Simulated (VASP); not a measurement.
# Pr (Im-3m) in VASP: single point with r2SCAN+D3(BJ)

Aim: the single point of Pr with r2SCAN+D3(BJ).

Everything below comes from runs of VASP 6.6.1. Logs are shortened: lines on timing, memory, paths and dates and some standing lists are left out, and cuts for length are marked.

## Step 1: The cell of the first run

It takes space group Im-3m (No. 229, cubic). The conventional cell has a = 4.195 Å, b = 4.195 Å, c = 4.195 Å, α = 90.00°, β = 90.00°, γ = 90.00°. Pr (site symmetry m-3m) has 14 Pr at 3.63 to 4.19 Å within 4.8 Å.

This isn't the form of Pr at room conditions, which is double hcp.

## Step 2: Single point, r2SCAN+D3(BJ), collinear spin, ferromagnetic start

POSCAR reads:

```
Pr
1.0
   -2.0973720000      2.0973720000      2.0973720000
    2.0973720000     -2.0973720000      2.0973720000
    2.0973720000      2.0973720000     -2.0973720000
Pr
1
Direct
    0.0000000000      0.0000000000      0.0000000000
```

INCAR.step1 reads:

```
PREC = Accurate
ENCUT = 800
ISMEAR = -1
SIGMA = 0.05
LREAL = False
LASPH = True
NELM = 200
ISPIN = 2
MAGMOM = 2
LMAXMIX = 6
NBANDS = 16
GGA = PE
ALGO = Normal
EDIFF = 1E-5
LWAVE = True
LCHARG = False
GGA_COMPAT = False
```

INCAR.step2 reads:

```
PREC = Accurate
ENCUT = 800
EDIFF = 1E-6
ISMEAR = -1
SIGMA = 0.05
LREAL = False
LASPH = True
NELM = 200
ALGO = Normal
ISIF = 2
LWAVE = False
LCHARG = False
ISPIN = 2
MAGMOM = 2
LORBIT = 11
LMAXMIX = 6
METAGGA = R2SCAN
LMIXTAU = True
IVDW = 12
VDW_S6 = 1.0
VDW_S8 = 0.78981345
VDW_A1 = 0.49484001
VDW_A2 = 5.73083694
NBANDS = 16
ISTART = 1
GGA_COMPAT = False
```

KPOINTS reads:

```
regular mesh
0
Gamma
  5 5 5
```

Potentials or basis: VASP PAW PBE potentials, release 64 (Pr).

The run is started by

```console
$ cat potpaw_PBE.64/Pr/POTCAR > POTCAR
$ cp INCAR.step1 INCAR
$ mpirun -np 1 vasp_std > vasp.out
$ cp INCAR.step2 INCAR
$ mpirun -np 1 vasp_std > vasp.out
```

OUTCAR:

```text
PREC = Accurate
   ENCUT = 800
   EDIFF = 1E-6
   ISMEAR = -1
   LREAL = False
   LASPH = True
   NELM = 200
   ISIF = 2
   ISPIN = 2
   LORBIT = 11
   METAGGA = R2SCAN
   IVDW = 12
   ISTART = 1
 IVDW          = 12

 ion  position               nearest neighbor table
   1  0.000  0.000  0.000-

  LATTYP: Found a body centered cubic cell.
 ALAT       =     4.1947440000

  Lattice vectors:

 A1 = (  -2.0973720000,   2.0973720000,   2.0973720000)
 A2 = (   2.0973720000,  -2.0973720000,   2.0973720000)
 A3 = (   2.0973720000,   2.0973720000,  -2.0973720000)

Analysis of symmetry for initial positions (statically):
=====================================================================
 Subroutine PRICEL returns:
 Original cell was already a primitive cell.

 Routine SETGRP: Setting up the symmetry group for a
 body centered cubic supercell.

 Subroutine GETGRP returns: Found 48 space group operations
 (whereof 48 operations were pure point group operations)
 out of a pool of 48 trial point group operations.

The static configuration has the point symmetry O_h .

Analysis of symmetry for dynamics (positions and initial velocities):
=====================================================================
 Subroutine PRICEL returns:
 Original cell was already a primitive cell.

 Routine SETGRP: Setting up the symmetry group for a
 body centered cubic supercell.

 Subroutine GETGRP returns: Found 48 space group operations
 (whereof 48 operations were pure point group operations)
 out of a pool of 48 trial point group operations.

The dynamic configuration has the point symmetry O_h .

Analysis of structural, dynamic, and magnetic symmetry:
=====================================================================
 Subroutine PRICEL returns:
 Original cell was already a primitive cell.

 Routine SETGRP: Setting up the symmetry group for a
 body centered cubic supercell.

 Subroutine GETGRP returns: Found 48 space group operations
 (whereof 48 operations were pure point group operations)
 out of a pool of 48 trial point group operations.

The overall configuration has the point symmetry O_h .

 Subroutine INISYM returns: Found 48 space group operations
 (whereof 48 operations are pure point group operations),
 and found     1 'primitive' translations

----------------------------------------------------------------------------------------

                                     Primitive cell

  volume of cell :      36.9051

  direct lattice vectors                    reciprocal lattice vectors
    -2.097372000  2.097372000  2.097372000     0.000000000  0.238393571  0.238393571
     2.097372000 -2.097372000  2.097372000     0.238393571  0.000000000  0.238393571
     2.097372000  2.097372000 -2.097372000     0.238393571  0.238393571  0.000000000

  length of vectors
     3.632754866  3.632754866  3.632754866     0.337139421  0.337139421  0.337139421

  position of ions in fractional coordinates (direct lattice)
     0.000000000  0.000000000  0.000000000

  ion indices of the primitive-cell ions
   primitive index   ion index
                 1           1

----------------------------------------------------------------------------------------

 KPOINTS: regular mesh

Automatic generation of k-mesh.
 Grid dimensions read from file:
 generate k-points for:    5    5    5

 Generating k-lattice:

  Cartesian coordinates                     Fractional coordinates (reciprocal lattice)
     0.000000000  0.047678714  0.047678714     0.200000000  0.000000000  0.000000000
     0.047678714  0.000000000  0.047678714     0.000000000  0.200000000  0.000000000
     0.047678714  0.047678714  0.000000000     0.000000000  0.000000000  0.200000000

  Length of vectors
     0.067427884  0.067427884  0.067427884

  Shift w.r.t. Gamma in fractional coordinates (k-lattice)
     0.000000000  0.000000000  0.000000000

 Subroutine IBZKPT returns following result:
 ===========================================

 Found     10 irreducible k-points:

 Following reciprocal coordinates:
            Coordinates               Weight
  0.000000  0.000000  0.000000      1.000000
  0.200000  0.000000  0.000000     12.000000
  0.400000  0.000000  0.000000     12.000000
  0.200000  0.200000  0.000000     24.000000
  0.400000  0.200000  0.000000     24.000000
  0.200000  0.200000  0.200000      8.000000
 -0.200000  0.200000  0.200000      6.000000
 -0.400000  0.400000  0.200000     24.000000
 -0.400000 -0.400000  0.200000      8.000000
 -0.400000  0.400000  0.400000      6.000000
   k-points           NKPTS =     10   k-points in BZ     NKDIM =     10   number of bands    NBANDS=     16
   number of dos      NEDOS =    301   number of ions     NIONS =      1
   total plane-waves  NPLWV =  46656
   dimension x,y,z NGX =    36 NGY =   36 NGZ =   36
   dimension x,y,z NGXF=    72 NGYF=   72 NGZF=   72
   ions per type =               1
   NGX,Y,Z   is equivalent  to a cutoff of  16.47, 16.47, 16.47 a.u.
   NGXF,Y,Z  is equivalent  to a cutoff of  32.95, 32.95, 32.95 a.u.
 SYSTEM =  unknown system
   PREC   = accura    normal or accurate (medium, high low for compatibility)
   ISTART =      1    job   : 0-new  1-cont  2-samecut
   ICHARG =      0    charge: 1-file 2-atom 10-const
   ISPIN  =      2    spin polarized calculation?
   LNONCOLLINEAR =      F non collinear calculations
   LSORBIT =      F    spin-orbit coupling
   LASPH  =      T    aspherical Exc in radial PAW
   ENCUT  =  800.0 eV  58.80 Ry    7.67 a.u.   8.38  8.38  8.38*2*pi/ulx,y,z
   NELM   =    200;   NELMIN=  2; NELMDL=  0     # of ELM steps
   EDIFF  = 0.1E-05   stopping-criterion for ELM
   LREAL  =      F    real-space projection
[... 7 lines left out ...]
   TEBEG  =    0.0;   TEEND  =   0.0 temperature during run
   PSTRESS=    0.0 pullay stress
   NELECT =      13.0000    total number of electrons
   NUPDOWN=      -1.0000    fix difference up-down
   EMIN   =  10.00;   EMAX   =-10.00  energy-range for DOS
   EFERMI =   0.00;   METHOD = LEGACY
   ISMEAR =    -1;   SIGMA  =   0.05  broadening in eV -4-tet -1-fermi 0-gaus
   EFERMI_NEDOS =   21; number of points for ismear=-14 and -15
   IALGO  =     38    algorithm
   IMIX   =      4    mixing-type and parameters
     AMIX     =   0.40;   BMIX     =  1.00
     AMIX_MAG =   1.60;   BMIX_MAG =  1.00
  volume/ion in A,a.u.               =      36.91       249.05
  Fermi-wavevector in a.u.,A,eV,Ry     =   1.156185  2.184872 18.187760  1.336763
  Thomas-Fermi vector in A             =   2.292807
   LORBIT       =     11    0 simple, 1 ext, 2 COOP (PROOUT), +10 PAW based schemes
   METAGGA = R2SCAN    functional components
   LHFCALC =     F    Hartree Fock is set to
   AEXX    =    0.0000 exact exchange contribution
   IVDW    =    12    specifies the selected vdW correction
   LEPSILON=     F    determine dielectric tensor
   LRPA    =     F    only Hartree local field effects (RPA)
 spin polarized calculation
  energy-cutoff  :      800.00
  volume of cell :       36.91
 maximum number of plane-waves:      1910
 NGX is ok and might be reduce to    36

 number of electron      12.9999998 magnetization       2.9043281

 Free energy of the ion-electron system (eV)
  ---------------------------------------------------
  ext. energy  EPLUGINS =         0.00000000
  ---------------------------------------------------
  free energy    TOTEN  =       -31.30135101 eV

  energy without entropy =      -31.27504466  energy(sigma->0) =      -31.28819783

 E-fermi :   5.6750     XC(G=0): -10.2543

 val. band max:        5.6334496471   @ k =  -0.4000  -0.4000   0.2000
 cond. band min:       5.7279193556   @ k =  -0.4000  -0.4000   0.2000
 fundamental gap:      0.0944697085
 Fermi energy:         5.6750164014

 spin component 1

 k-point     1 :       0.0000    0.0000    0.0000
  band No.  band energies     occupation
      1     -31.3685      1.00000
      2     -12.4365      1.00000
      3     -12.4330      1.00000
      4     -12.4330      1.00000
      5       1.5263      1.00000
      6       5.1858      0.99994
[... 8 lines left out ...]
     15       8.3910      0.00000
     16       9.6360      0.00000

 k-point     2 :       0.2000    0.0000    0.0000
  band No.  band energies     occupation
      1     -31.3169      1.00000
      2     -12.8552      1.00000
      3     -12.5548      1.00000
      4     -12.4390      1.00000
      5       2.6230      1.00000
      6       5.1143      0.99999
[... 8 lines left out ...]
     15       9.0996      0.00000
     16       9.2150      0.00000
[... 120 lines left out ...]
      4     -12.7654      1.00000
      5       4.6131      1.00000
      6       4.6132      1.00000
[... 8 lines left out ...]
     15      10.3016      0.00000
     16      10.3027      0.00000

 k-point    10 :      -0.4000    0.4000    0.4000
  band No.  band energies     occupation
      1     -31.1330      1.00000
      2     -13.1946      1.00000
      3     -13.1121      1.00000
      4     -13.1088      1.00000
      5       3.8666      1.00000
      6       4.1029      1.00000
[... 8 lines left out ...]
     15       9.9596      0.00000
     16      11.2126      0.00000
 Fermi energy:         5.6750164014

 spin component 2

 k-point     1 :       0.0000    0.0000    0.0000
  band No.  band energies     occupation
      1     -30.1191      1.00000
      2     -11.4793      1.00000
      3     -11.4793      1.00000
      4     -11.4790      1.00000
      5       2.4780      1.00000
      6       8.1742      0.00000
[... 8 lines left out ...]
     15       8.7942      0.00000
     16       9.9978      0.00000

 k-point     2 :       0.2000    0.0000    0.0000
  band No.  band energies     occupation
      1     -30.0638      1.00000
      2     -11.9164      1.00000
      3     -11.6059      1.00000
      4     -11.4876      1.00000
      5       3.5703      1.00000
      6       7.2485      0.00000
[... 8 lines left out ...]
     15       9.8420      0.00000
     16       9.9799      0.00000
[... 121 lines left out ...]
      5       5.3782      0.99737
      6       5.3782      0.99737
[... 8 lines left out ...]
     15      11.2737      0.00000
     16      11.2738      0.00000

 k-point    10 :      -0.4000    0.4000    0.4000
  band No.  band energies     occupation
      1     -29.8678      1.00000
      2     -12.2679      1.00000
      3     -12.1767      1.00000
      4     -12.1764      1.00000
      5       4.5129      1.00000
      6       4.7346      1.00000
[... 8 lines left out ...]
     15      10.9826      0.00000
     16      12.1354      0.00000

------------------------ aborting loop because EDIFF is reached ----------------------------------------

 Edisp (eV)   -0.17583

 E8    (eV) :    -0.0813

  FORCE on cell =-STRESS in cart. coord.  units (eV):
  Direction    XX          YY          ZZ          XY          YZ          ZX
  --------------------------------------------------------------------------------------
  -------------------------------------------------------------------------------------
  Total      -0.13466    -0.13466    -0.13466     0.00000     0.00000     0.00000
  in kB      -5.84610    -5.84610    -5.84610     0.00000     0.00000     0.00000
  external pressure =       -5.85 kB  Pullay stress =        0.00 kB

 VOLUME and BASIS-vectors are now :
 -----------------------------------------------------------------------------
  energy-cutoff  :      800.00
  volume of cell :       36.91
      direct lattice vectors                 reciprocal lattice vectors
    -2.097372000  2.097372000  2.097372000     0.000000000  0.238393571  0.238393571
     2.097372000 -2.097372000  2.097372000     0.238393571  0.000000000  0.238393571
     2.097372000  2.097372000 -2.097372000     0.238393571  0.238393571  0.000000000

 POSITION                                       TOTAL-FORCE (eV/Angst)
 -----------------------------------------------------------------------------------
      0.00000      0.00000      0.00000         0.000000      0.000000      0.000000
 -----------------------------------------------------------------------------------
    total drift:                               -0.000000      0.000000      0.000000

  FREE ENERGIE OF THE ION-ELECTRON SYSTEM (eV)
  ---------------------------------------------------
  free  energy   TOTEN  =       -31.4771820276 eV

  energy  without entropy=      -31.4508756826  energy(sigma->0) =      -31.46402886

 total charge

# of ion       s       p       d       f       tot
--------------------------------------------------
    1        2.017   5.316   0.490   2.277  10.100

 magnetization (x)

# of ion       s       p       d       f       tot
--------------------------------------------------
    1       -0.022  -0.062   0.122   2.261   2.299
```

It took 1.9 min on 1 thread of Intel Xeon 8481C, shared host; peak memory 0.29 GiB.

What came out:

```yaml
Free_energy: -31.4772 eV
Pressure: -0.6 GPa
Net_moment: 2.90 μB per cell
Site_moments: Pr +2.30 μB
Valence_electrons_inside_the_program's_atomic_spheres: Pr 10.10
Dispersion_energy_per_atom: -0.176 eV
```

Levels at points of the mesh, in eV from the Fermi level:
Spin up:
```
           k point  band 4  band 5  band 6  band 7  band 8  band 9  band 10  band 11  band 12  band 13
(0.00, 0.00, 0.00)  -18.11   -4.15   -0.49   -0.49   -0.49    1.72     1.72     1.72     1.86     1.86
```
Spin down:
```
           k point  band 1  band 2  band 3  band 4  band 5  band 6  band 7  band 8  band 9  band 10
(0.00, 0.00, 0.00)  -35.79  -17.15  -17.15  -17.15   -3.20    2.50    2.50    2.50    2.96     2.96
```

Caveat: the k points lie up to 0.42 Å⁻¹ apart; the magnetic or orbital state may not be the lowest; three body term missing; the PAW data sets were made with another functional, which shifts forces and pressure a little; spin-orbit coupling is left out, which moves the levels of the heavy elements; semilocal functionals describe open f shells poorly, which spoils levels, moments and volumes. The state reached can hang on the start; a lower one may exist.
